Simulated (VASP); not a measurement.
Runs of VASP 6.6.1 on CoSi2. The structure is that of space group I4/mmm (No. 139), or close to it. The cells are those of the table. 

```csv
cell,gap on the mesh (eV),pressure (GPa)
"a = 3.818, b = 3.818, c = 5.199 Å, 6 atoms",none,2.9
"a = 3.833, b = 3.833, c = 5.119 Å, 6 atoms",none,4.6
"a = 3.833, b = 3.833, c = 5.199 Å, 6 atoms",none,(a)
"a = 3.856, b = 3.856, c = 5.119 Å, 6 atoms",none,2.3
```

Alike in all rows: task single point; level PBE; potentials or basis VASP PAW PBE potentials, release 64 (Co, Si); no spin polarisation; k mesh 10 × 10 × 8; cutoff (eV) 520; smearing gaussian 0.1 eV.

Problem. Estimate the missing entries.

Solution. (a) 1.4.

Caveats: the stress differs along the axes, from 2 to 9 GPa (at least some runs); the stress differs along the axes, from -0 to 7 GPa (at least some runs).

A gap of «none» marks levels without a gap at the run's occupations.

Timing: 4 timed runs behind this (PBE single point; inputs of 6 atoms) took 85 s to 1.8 min of wall time each, on one MPI rank of AMD EPYC 9R45 (Zen 5). Launch command: `mpirun -np 1 vasp_std > vasp.out`. The hosts were shared with other jobs, which can slow a run.
